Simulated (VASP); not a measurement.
# Zr8Si8Te8H in VASP: a series of runs, part 2 of 2

VASP 6.6.1. Earlier steps stand in the parts before.

### 3 Single point, PBEsol

INCAR reads:

```
SYSTEM = Zr8Si8Te8H
PREC     = Accurate       ! precision mode
ENCUT    = 400            ! plane-wave cutoff, eV
EDIFF    = 1E-6           ! SCF threshold, eV
ISMEAR   = -1             ! smearing method
SIGMA    = 0.15           ! smearing width, eV
LREAL    = .FALSE.        ! projectors in reciprocal space
LASPH    = .TRUE.         ! aspherical terms in the spheres
NELM     = 120            ! most SCF steps
ALGO     = Normal         ! electronic algorithm
ISIF     = 2              ! what is computed and relaxed
LWAVE    = .FALSE.        ! write WAVECAR
LCHARG   = .FALSE.        ! write CHGCAR
GGA      = PS             ! functional
NBANDS   = 106            ! bands
GGA_COMPAT= .FALSE.      
NELMDL   = -8
```

KPOINTS reads:

```
regular mesh
0
G
  2 2 1
  0 0 0
```

POSCAR reads:

```
Zr8Si8Te8H
1.0
    7.3800000000      0.0000000000      0.0000000000
    0.0000000000      7.3800000000      0.0000000000
    0.0000000000      0.0000000000     19.3612000000
Zr Si Te H
8 8 8 1
Direct
   -0.0023817073      0.2476684282      0.1569279797
    0.2543390244     -0.0281762873      0.3740506787
   -0.0002596206      0.7537785908      0.1586934694
    0.2452995935      0.5511764228      0.3682105448
    0.5029510840      0.2488772358      0.1597126211
    0.7879747967      0.0103246612      0.3827037064
    0.5011514905      0.7525517615      0.1574012458
    0.8005884824      0.5145990515      0.3729129393
    0.0000000000      0.0000000000      0.0516496911
    0.2500000000      0.2500000000      0.0516496911
    0.0000000000      0.5000000000      0.0516496911
    0.2500000000      0.7500000000      0.0516496911
    0.5000000000      0.0000000000      0.0516496911
    0.7500000000      0.2500000000      0.0516496911
    0.5000000000      0.5000000000      0.0516496911
    0.7500000000      0.7500000000      0.0516496911
    0.0511219512      0.2649823848      0.4343860401
    0.2476107046     -0.0016657182      0.2274544450
    0.0137508130      0.7594968835      0.4612485796
    0.2456352304      0.5029476965      0.2230444910
    0.5053539295      0.2632348238      0.3444462637
    0.7545579946     -0.0033776423      0.2308036175
    0.5300985095      0.7500650407      0.4333637378
    0.7560750678      0.5054855014      0.2252710059
    0.6954294038      1.1234029810      0.4616915274
```

Potentials or basis: VASP PAW PBE potentials, release 64 (Zr_sv, Si, Te, H).

Run with:

```
$ cat potpaw_PBE.64/Zr_sv/POTCAR potpaw_PBE.64/Si/POTCAR potpaw_PBE.64/Te/POTCAR potpaw_PBE.64/H/POTCAR > POTCAR
$ mpirun -np 1 vasp_std > vasp.out
```

OUTCAR:

```text
SYSTEM = Zr8Si8Te8H
   PREC = Accurate
   ENCUT = 400
   EDIFF = 1E-6
   ISMEAR = -1
   LREAL = .FALSE.
   LASPH = .TRUE.
   NELM = 120
   ISIF = 2
   GGA = PS
   NELMDL = -8

 ion  position               nearest neighbor table
   1  0.998  0.248  0.157-  14 2.74   9 2.74  11 2.76  10 2.76  20 2.92  24 2.92  18 2.94  22 2.95
                             3 3.65   5 3.65   5 3.73   3 3.74
   2  0.254  0.972  0.374-  18 2.85  23 2.85  17 2.88  21 2.90  19 2.91   4 3.11   6 3.46
   3  1.000  0.754  0.159-   9 2.76  16 2.77  12 2.78  11 2.79  24 2.87  20 2.88  18 2.89  22 2.90
[... 667 lines left out ...]
  Total       -7.3434469     -7.4204105      0.0029505      0.3307861     -0.9439311     -0.6605253
  in kB      -11.1574653    -11.2744021      0.0044829      0.5025888     -1.4341873     -1.0035870
  external PRESSURE =      -7.4757948 kB  Pullay stress =       0.0000000 kB

 VOLUME and BASIS-vectors are now :
 -----------------------------------------------------------------------------
  energy-cutoff  :      400.00
  volume of cell :     1054.50
      direct lattice vectors                 reciprocal lattice vectors
     7.380000000  0.000000000  0.000000000     0.135501355  0.000000000  0.000000000
     0.000000000  7.380000000  0.000000000     0.000000000  0.135501355  0.000000000
     0.000000000  0.000000000 19.361200000     0.000000000  0.000000000  0.051649691

 POSITION                                       TOTAL-FORCE (eV/Angst)
 -----------------------------------------------------------------------------------
      7.36242      1.82779      3.03831         0.003934     -0.002805      0.031987
      1.87702      7.17206      7.24207         0.030549      0.155849     -0.082106
      7.37808      5.56289      3.07250        -0.009484      0.013503     -0.025938
      1.81031      4.06768      7.12900        -0.074601     -0.118915     -0.069145
      3.71178      1.83671      3.09223         0.035291     -0.023418     -0.032669
      5.81525      0.07620      7.40960         0.032181      0.169550      0.205047
[... 17 lines left out ...]
      5.57983      3.73048      4.36152         0.016249     -0.001854      0.139589
      5.13227      0.91071      8.93890        -0.029834     -0.217426     -0.089263
 -----------------------------------------------------------------------------------
    total drift:                               -0.000304      0.000232     -0.002210

  FREE ENERGIE OF THE ION-ELECTRON SYSTEM (eV)
  ---------------------------------------------------
  free  energy   TOTEN  =      -157.6884091244 eV

  energy  without entropy=     -156.5046942934  energy(sigma->0) =     -157.09655171
```

Run time: 29 min. Hardware: 1 thread of Intel Xeon 8259CL, shared host; peak memory 0.78 GiB.

What came out:

```
Free energy            : -157.6884 eV
Largest force          : 0.268 eV/Å
Band gap on the k mesh : zero (an odd number of electrons rules out a gap without spin polarisation)
```

Forces on the atoms (eV/Å):
```
Zr   0.004 -0.003  0.032
Zr   0.031  0.156 -0.082
Zr  -0.009  0.014 -0.026
Zr  -0.075 -0.119 -0.069
Zr   0.035 -0.023 -0.033
Zr   0.032  0.170  0.205
Zr  -0.014 -0.001  0.032
Zr   0.020 -0.024 -0.125
Si   0.014  0.004 -0.077
Si   0.144  0.003  0.049
Si   0.001  0.041 -0.081
Si   0.013  0.009 -0.062
Si  -0.019  0.109  0.060
Si  -0.096  0.014  0.037
Si  -0.007 -0.095  0.050
Si   0.018 -0.004 -0.057
Te  -0.160 -0.037 -0.034
Te  -0.028 -0.074 -0.036
Te  -0.024 -0.017  0.058
Te   0.007  0.043  0.004
Te   0.111  0.103  0.090
Te  -0.030  0.019 -0.078
Te   0.047 -0.067  0.092
Te   0.016 -0.002  0.140
H   -0.030 -0.217 -0.089
```

Caveat: the k points lie up to 0.43 Å⁻¹ apart, too coarse for converged energies and pressures of a metal; the PAW data sets were made with another functional, which shifts forces and pressure a little; spin-orbit coupling is left out, which moves the levels of the heavy elements.
